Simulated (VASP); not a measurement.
# Zr16O33 (a cell with a defect): single point with PBEsol

Zr16O33 (a cell with a defect):

```xyz
49
Lattice="-5.1477 -5.2096 0.0000 5.1477 -5.2096 0.0000 -1.7027 0.0000 10.4956" Properties=species:S:1:pos:R:3 pbc="T T T"
Zr    1.2859   -5.1326    1.1785
Zr   -1.6194   -7.6424    1.4466
Zr   -2.0502   -5.3382    4.1718
Zr    0.8820   -2.9572    3.8225
Zr    0.3318   -4.9903    6.3718
Zr   -2.6062   -7.6168    6.6748
Zr   -2.9434   -5.2938    9.3922
Zr    0.0165   -2.8319    8.9640
Zr   -3.8539   -5.0457    1.1602
Zr   -1.6176   -2.3550    1.6054
Zr    3.0582   -5.5204    4.1064
Zr    0.8819   -8.0376    3.7642
Zr   -4.7572   -4.9636    6.3268
Zr   -2.4963   -2.3360    6.8162
Zr    2.2122   -5.2989    9.3829
Zr   -0.1004   -7.8870    8.9828
O     0.1104   -3.4159    1.6449
O    -0.5076   -5.9276    0.8640
O    -0.8750   -7.0077    3.7522
O    -0.1384   -4.5312    4.3435
O    -3.1376   -6.5859    2.4504
O     2.7714   -3.7418    0.0982
O     2.2702   -4.0357    2.7208
O    -3.5551   -6.6393    5.0471
O    -0.8895   -3.4701    7.0815
O    -1.4909   -6.0038    6.2750
O    -1.8144   -7.0611    8.7467
O    -1.2027   -4.3316    9.6018
O    -3.9743   -6.3141    7.6030
O     2.0213   -4.0518    5.3028
O     1.4729   -3.8316    7.9122
O    -4.4995   -6.5242   10.1384
O     0.3345   -8.5761    1.6243
O    -0.7379   -0.5063    1.1059
O    -0.7415   -1.8579    3.5470
O    -0.3076   -9.7311    4.1725
O     2.0007   -6.5295    2.4643
O    -2.3545   -3.8984    0.2205
O    -2.7633   -3.9243    2.9059
O     1.5316   -6.5903    5.0412
O    -1.2159   -9.1265    7.4171
O    -1.1354   -0.9791    5.9962
O    -1.8336   -1.6937    8.6535
O    -1.0183   -9.5394    9.6594
O     1.0725   -6.3671    7.5769
O    -3.2184   -3.7274    5.4134
O    -3.7117   -3.7985    7.9243
O     0.7004   -6.4149   10.3706
O    -0.6387   -8.4038    6.2308
```

| Property | Result |
| --- | --- |
| Program | VASP 6.6.1 |
| Task | single point |
| Functional | PBEsol |
| Potentials or basis | VASP PAW PBE potentials, release 64 (Zr_sv, O) |
| Cutoff | 520 eV |
| k mesh | 1 × 1 × 1 |
| Occupations | fermi-dirac, width 0.05 eV |
| Spin | collinear spin, zero start |
| Dipole correction | no |
| Further INCAR settings | LREAL = Auto; ALGO = Normal; EDIFF = 1e-06; NBANDS = 229 |

```yaml
Pressure: 1.4 GPa
Largest_force: 3.230 eV/Å
Band_gap_on_the_k_mesh: 3.05 eV
Net_moment: 0.00 μB per cell
Valence_electrons_inside_the_program's_atomic_spheres: Zr 9.73, 9.56, 9.64, 9.84, 9.74, 9.61, 9.66, 9.68, 9.70, 9.78, 9.77, 9.76, 9.55 (each value once); O 5.03, 5.07, 5.02, 5.11, 5.04, 5.08, 5.09, 5.06, 5.05, 5.01, 5.13, 5.10, 4.96, 4.97 (each value once)
```

Forces on the atoms (eV/Å):
```
Zr  -0.598  2.904 -1.280
Zr   0.890  0.553  1.214
Zr   0.168 -2.273  0.692
Zr   0.802  1.728 -2.465
Zr  -0.796  0.036 -0.548
Zr   0.679  0.513 -0.296
Zr  -0.430 -0.084 -1.206
Zr  -1.996  0.864 -0.409
Zr  -0.801  0.449 -0.089
Zr   2.113 -1.129 -1.048
Zr   1.895  0.453  0.161
Zr  -2.280 -0.576  0.364
Zr   0.800 -0.769 -1.842
Zr  -0.454  0.304 -1.828
Zr   1.471 -0.273  0.200
Zr   1.399 -1.499  0.538
O   -0.059 -0.050  0.464
O   -1.104 -1.552  0.470
O   -0.589  0.116 -1.650
O   -2.433 -0.857  0.461
O    0.633  0.757 -0.641
O    0.300 -1.093 -0.168
O    1.443 -0.074 -0.194
O   -0.196  0.501  0.035
O    1.471 -0.558 -0.581
O    1.343  1.843 -0.672
O   -1.012  1.288  0.299
O    0.471 -0.230 -0.006
O   -0.082 -1.037  1.483
O   -0.075  1.161  1.518
O   -0.279 -0.830  0.983
O    0.409  0.662  1.915
O   -1.921  1.586  0.594
O    1.219 -0.863 -1.277
O   -2.131  0.052 -0.536
O    0.761  0.395 -0.066
O   -0.536 -0.213  1.118
O    0.911  0.816 -0.135
O    1.244 -0.736 -1.417
O    0.545  0.762  0.745
O    1.199  0.068 -0.046
O   -1.591 -0.072  0.192
O    0.309  0.664  1.896
O   -2.316 -1.502  0.387
O    0.018 -0.328  2.125
O    0.356 -2.092 -0.641
O   -0.313 -0.044  1.499
O   -0.244 -0.844 -0.889
O   -0.615  1.102  0.577
```

Stress tensor (GPa, compression positive):
```
 0.50 -1.42  1.07
-1.42  4.01  0.44
 1.07  0.44 -0.43
```

Levels at points of the mesh, in eV from the valence-band top:
Spin up:
| k point | band 192 | band 193 | band 194 | band 195 | band 196 | band 197 | band 198 | band 199 |
| --- | --- | --- | --- | --- | --- | --- | --- | --- |
| (0.00, 0.00, 0.00) | -0.55 | -0.47 | -0.45 | 0.00 | 3.05 | 3.39 | 3.47 | 3.56 |
Spin down:
| k point | band 191 | band 192 | band 193 | band 194 | band 195 | band 196 | band 197 | band 198 | band 199 | band 200 |
| --- | --- | --- | --- | --- | --- | --- | --- | --- | --- | --- |
| (0.00, 0.00, 0.00) | -0.67 | -0.55 | -0.47 | -0.45 | 0.00 | 3.05 | 3.39 | 3.47 | 3.56 | 3.67 |

It took 8.7 min on 1 thread of Oxide Virtual Turin-like Processor, on a shared host, peak memory 0.67 GiB.

Caveat: the k points lie up to 0.86 Å⁻¹ apart; the PAW data sets were made with another functional, which shifts forces and pressure a little.
